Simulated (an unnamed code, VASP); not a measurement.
## One calculation of Cs, two programs

```
Cs
1.0
     5.32979    0.00000    0.00000
    -1.77660    5.02497    0.00000
     0.00000    0.00000   24.40700
Cs
5
Cartesian
  0.0000 0.0000 3.5000
  1.7766 2.5125 7.8517
  0.0000 0.0000 12.2035
  1.7766 2.5125 16.5553
  0.0000 0.0000 20.9070
```

Alike in both runs: task single point; functional PBE; k mesh 7 × 7 × 1; occupations fermi-dirac, width 0.08 eV; no spin polarisation.

|  | VASP | unnamed code |
| --- | --- | --- |
| version | VASP 6.6.1 | unnamed code |
| potentials or method | VASP PAW PBE potentials, release 64 (Cs_sv) | PAW with the unnamed code's default frozen-core files, scalar-relativistic |
| plane-wave cutoff (eV) | 520 | 420 |
| valence electrons in the cell | 45 | 45 |

|  | VASP | unnamed code | unnamed code less VASP |
| --- | --- | --- | --- |
| rms of the force components (eV/Å) | 0.014 | 0.014 | 0.0000 |

Atom by atom the forces differ by 0.000 eV/Å (rms over components). The functional is the same, so the differences come from potentials, cutoffs and numerics. The unnamed code's warnings: vacuum density over bound.

Spin-orbit coupling is off throughout.

Cost of the runs:

- unnamed code: 19 s of wall time on 2 threads of an Arm Neoverse V1, started by `dft run input.yaml --threads 2 --pin off --max-ram 4096MiB --backend cpu --events-out ev --progress --plain --runs-dir out`.

Each run was timed once on a shared host, so it is rough. A time includes anything else that the run computed. The unnamed code was a development build.
